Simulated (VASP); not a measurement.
Input of a VASP 6.6.1 run:

INCAR

```
PREC = Accurate ; ENCUT = 500
EDIFF = 1E-7 ; ISMEAR = 0
SIGMA = 0.02 ; LREAL = F
LASPH = T ; NELM = 120
ALGO = Normal ; ISIF = 3
LWAVE = F ; LCHARG = F
GGA = PE ; IBRION = 2
NSW = 100 ; EDIFFG = -0.01
GGA_COMPAT = F ; NELMIN = 4
```

File KPOINTS:

```
Automatic mesh
0
Gamma
  8 8 6
```

File POSCAR:

```
AlBP2
1.0
    3.5018370889      0.0000000000      0.0000000000
    0.0000000000      3.5018370889      0.0000000000
    0.0000000000      0.0000000000      5.2338067514
Al B P
1 1 2
Direct
    0.5000000000      0.5000000000      0.5000000000
    0.0000000000      0.0000000000      0.0000000000
    0.0000000000      0.5000000000      0.2077672690
    0.5000000000      0.0000000000      0.7922327310
```

Potentials or basis: VASP PAW PBE potentials, release 64 (Al, B, P).

The run is started by

```bash
$ cat potpaw_PBE.64/Al/POTCAR potpaw_PBE.64/B/POTCAR potpaw_PBE.64/P/POTCAR > POTCAR
$ mpirun -np 1 vasp_std > vasp.out
```

**Question.** Predict the space group after relaxing (to 0.1 Å).

**Answer.** P-4m2 (No. 115).

**Question.** Estimate the band gap on the k mesh.

**Answer.** 0.77 eV.

**Question.** Estimate the relaxed volume.

**Answer.** 16.01 Å³/atom.

The path:
| step | energy change (eV) | largest force (eV/Å) | pressure (GPa) | volume (Å³) |
| --- | --- | --- | --- | --- |
| 1 | 0.0000 | 0.0108 | -0.18 | 64.18 |
| 2 | -0.0001 | 0.0086 | 0.10 | 64.01 |
| 3 | -0.0001 | 0.0046 | 0.04 | 64.05 |
| 4 | -0.0001 | 0.0030 | 0.01 | 64.06 |

Caveat: semilocal functionals underestimate gaps, and a narrow one can read as zero. A k mesh can miss the band edges.

Run time: the PBE cell relaxation behind this (4 atoms in its input) needed 68 s on one MPI rank of Intel Xeon 8481C. The host was shared, so the time is rough.
